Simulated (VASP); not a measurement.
# BaTiO3 (Pm-3m) in VASP: further runs, part 2 of 2

VASP 6.6.1. Earlier steps stand in the parts before.

## (3) Relaxation of cell and atoms, PBE

This run uses another cell than the first one, of 13.14 Å³/atom.

Contents of INCAR:

```
SYSTEM = BaTiO3
PREC     = Accurate       ! precision mode
ENCUT    = 600            ! plane-wave cutoff, eV
EDIFF    = 1E-7           ! SCF threshold, eV
ISMEAR   = 0              ! smearing method
SIGMA    = 0.02           ! smearing width, eV
LREAL    = .FALSE.        ! projectors in reciprocal space
LASPH    = .TRUE.         ! aspherical terms in the spheres
NELM     = 120            ! most SCF steps
ALGO     = Normal         ! electronic algorithm
ISIF     = 3              ! what is computed and relaxed
LWAVE    = .FALSE.        ! write WAVECAR
LCHARG   = .FALSE.        ! write CHGCAR
GGA      = PE             ! functional
IBRION   = 2              ! ionic algorithm
NSW      = 50             ! ionic steps
EDIFFG   = -0.003         ! ionic threshold
GGA_COMPAT= .FALSE.      
NELMIN   = 4
```

Contents of KPOINTS:

```
regular mesh
0
G
  8 8 8
  0 0 0
```

Contents of POSCAR:

```
BaTiO3
1.0
    4.0353606661      0.0000000000      0.0000000000
    0.0000000000      4.0353606661      0.0000000000
    0.0000000000      0.0000000000      4.0353606661
Ba Ti O
1 1 3
Direct
    0.0000000000      0.0000000000      0.0000000000
    0.5000000000      0.5000000000      0.5000000000
    0.5000000000      0.5000000000      0.0000000000
    0.0000000000      0.5000000000      0.5000000000
    0.5000000000      0.0000000000      0.5000000000
```

Potentials or basis: VASP PAW PBE potentials, release 64 (Ba_sv, Ti_sv, O).

Command:

```bash
cat potpaw_PBE.64/Ba_sv/POTCAR potpaw_PBE.64/Ti_sv/POTCAR potpaw_PBE.64/O/POTCAR > POTCAR
mpirun -np 1 vasp_std > vasp.out
```

OUTCAR:

```text
SYSTEM = BaTiO3
   PREC = Accurate
   ENCUT = 600
   EDIFF = 1E-7
   ISMEAR = 0
   LREAL = .FALSE.
   LASPH = .TRUE.
   NELM = 120
   ISIF = 3
   GGA = PE
   IBRION = 2
   NSW = 50
   EDIFFG = -0.003
   NELMIN = 4

 ion  position               nearest neighbor table
   1  0.000  0.000  0.000-   3 2.85   4 2.85   5 2.85   4 2.85   5 2.85   3 2.85   4 2.85   4 2.85
                             3 2.85   5 2.85   5 2.85   3 2.85   2 3.49   2 3.49   2 3.49   2 3.49
   2  0.500  0.500  0.500-   3 2.02   4 2.02   5 2.02   3 2.02   5 2.02   4 2.02   1 3.49   1 3.49
                             1 3.49   1 3.49   1 3.49   1 3.49   1 3.49   1 3.49
   3  0.500  0.500  0.000-   2 2.02   2 2.02   1 2.85   1 2.85   1 2.85   1 2.85
   4  0.000  0.500  0.500-   2 2.02   2 2.02   1 2.85   1 2.85   1 2.85   1 2.85
   5  0.500  0.000  0.500-   2 2.02   2 2.02   1 2.85   1 2.85   1 2.85   1 2.85

  LATTYP: Found a simple cubic cell.
 ALAT       =     4.0353606661

  Lattice vectors:

 A1 = (   4.0353606661,   0.0000000000,   0.0000000000)
 A2 = (   0.0000000000,   4.0353606661,   0.0000000000)
 A3 = (   0.0000000000,   0.0000000000,   4.0353606661)

Analysis of symmetry for initial positions (statically):
=====================================================================
 Subroutine PRICEL returns:
 Original cell was already a primitive cell.

 Routine SETGRP: Setting up the symmetry group for a
 simple cubic supercell.

 Subroutine GETGRP returns: Found 48 space group operations
 (whereof 48 operations were pure point group operations)
 out of a pool of 48 trial point group operations.

The static configuration has the point symmetry O_h .

Analysis of symmetry for dynamics (positions and initial velocities):
=====================================================================
 Subroutine PRICEL returns:
 Original cell was already a primitive cell.

 Routine SETGRP: Setting up the symmetry group for a
 simple cubic supercell.

 Subroutine GETGRP returns: Found 48 space group operations
 (whereof 48 operations were pure point group operations)
 out of a pool of 48 trial point group operations.
[... 136 lines left out ...]
   LEPSILON=     F    determine dielectric tensor
   LRPA    =     F    only Hartree local field effects (RPA)
 conjugate gradient relaxation of ions
 non-spin polarized calculation
 Gauss-broadening in eV      SIGMA  =   0.02
  energy-cutoff  :      600.00
  volume of cell :       65.71
 maximum number of plane-waves:      2272
   NGX = 17   NGY = 17   NGZ = 17

--------------------------------------- Ionic step        1  -------------------------------------------

 number of electron      40.0000014 magnetization

 Free energy of the ion-electron system (eV)
  ---------------------------------------------------
  ext. energy  EPLUGINS =         0.00000000
  ---------------------------------------------------
  free energy    TOTEN  =       -39.99269314 eV

  energy without entropy =      -39.99269314  energy(sigma->0) =      -39.99269314

------------------------ aborting loop because EDIFF is reached ----------------------------------------

  FORCE on cell =-STRESS in cart. coord.  units (eV):
  Direction    XX          YY          ZZ          XY          YZ          ZX
  --------------------------------------------------------------------------------------
  -------------------------------------------------------------------------------------
  Total       -0.1761461     -0.1761461     -0.1761461     -0.0000000      0.0000000      0.0000000
  in kB       -4.2947365     -4.2947365     -4.2947365     -0.0000000      0.0000000      0.0000000
  external PRESSURE =      -4.2947365 kB  Pullay stress =       0.0000000 kB
[... 65 lines left out ...]
--------------------------------------- Ionic step        3  -------------------------------------------

 number of electron      40.0000012 magnetization

 Free energy of the ion-electron system (eV)
  ---------------------------------------------------
  ext. energy  EPLUGINS =         0.00000000
  ---------------------------------------------------
  free energy    TOTEN  =       -39.99293450 eV

  energy without entropy =      -39.99293450  energy(sigma->0) =      -39.99293450

 E-fermi :   3.9056     XC(G=0): -11.1452

 val. band max:        3.6652361915   @ k =   0.5000   0.5000   0.5000
 cond. band min:       5.3678905879   @ k =   0.0000   0.0000   0.0000
 fundamental gap:      1.7026543963
 Fermi energy:         3.9055629523

 k-point     1 :       0.0000    0.0000    0.0000
  band No.  band energies     occupation
      1     -53.0624      2.00000
      2     -29.2622      2.00000
      3     -29.2622      2.00000
      4     -29.2622      2.00000
      5     -21.1988      2.00000
      6     -13.1770      2.00000
[... 637 lines left out ...]
     23       7.3826      0.00000
     24       8.6832      0.00000

 [... further k-points ...]

------------------------ aborting loop because EDIFF is reached ----------------------------------------

  FORCE on cell =-STRESS in cart. coord.  units (eV):
  Direction    XX          YY          ZZ          XY          YZ          ZX
  --------------------------------------------------------------------------------------
  -------------------------------------------------------------------------------------
  Total        0.0029227      0.0029227      0.0029227      0.0000000     -0.0000000      0.0000000
  in kB        0.0714554      0.0714554      0.0714554      0.0000000     -0.0000000      0.0000000
  external PRESSURE =       0.0714554 kB  Pullay stress =       0.0000000 kB
[... 20 lines left out ...]
  FREE ENERGIE OF THE ION-ELECTRON SYSTEM (eV)
  ---------------------------------------------------
  free  energy   TOTEN  =       -39.9929344990 eV

  energy  without entropy=      -39.9929344990  energy(sigma->0) =      -39.99293450

 reached required accuracy - stopping structural energy minimisation
```

CONTCAR:

```text
BaTiO3
   1.00000000000000
     4.0317062598131423    0.0000000000000000    0.0000000000000000
    -0.0000000000000000    4.0317062598131423   -0.0000000000000000
     0.0000000000000000    0.0000000000000000    4.0317062598131423
  Ba              Ti              O
     1     1     3
Direct
     0.0000000000000000    0.0000000000000000    0.0000000000000000
     0.5000000000000000    0.5000000000000000    0.5000000000000000
     0.5000000000000000    0.5000000000000000    0.0000000000000000
     0.0000000000000000    0.5000000000000000    0.5000000000000000
     0.5000000000000000    0.0000000000000000    0.5000000000000000

  0.00000000E+00  0.00000000E+00  0.00000000E+00
  0.00000000E+00  0.00000000E+00  0.00000000E+00
  0.00000000E+00  0.00000000E+00  0.00000000E+00
  0.00000000E+00  0.00000000E+00  0.00000000E+00
  0.00000000E+00  0.00000000E+00  0.00000000E+00
```

It took 2.6 min on 1 thread of Intel Xeon (Emerald Rapids), shared host; peak memory 0.24 GiB.

Results:

```
Free energy                           : -39.9929 eV
Relaxed volume                        : 13.11 Å³/atom
Relaxed cell                          : a = 4.032 Å, b = 4.032 Å, c = 4.032 Å, α = 90.00°, β = 90.00°, γ = 90.00°
Space group after relaxing (to 0.1 Å) : Pm-3m (No. 221)
Energy gained by relaxing             : 0.0 meV/atom
Ionic steps                           : 3
Pressure after relaxing               : 0.0 GPa
Band gap on the k mesh                : 1.70 eV (least direct gap 1.87 eV)
```

Step by step:
```tsv
step	energy change (eV)	largest force (eV/Å)	pressure (GPa)	volume (Å³)
1	0.0000	0.0000	-0.43	65.71
2	-0.0001	0.0000	0.39	65.38
3	-0.0002	0.0000	0.01	65.53
```

Final structure:
```
Ba Ti O
1.0
     4.03171    0.00000    0.00000
     0.00000    4.03171    0.00000
     0.00000    0.00000    4.03171
Ba Ti O
1 1 3
Cartesian
  0.0000 0.0000 0.0000
  2.0159 2.0159 2.0159
  2.0159 2.0159 0.0000
  0.0000 2.0159 2.0159
  2.0159 0.0000 2.0159
```

Caveat: spin-orbit coupling is left out, which moves the levels of the heavy elements. A k mesh can miss the band edges.
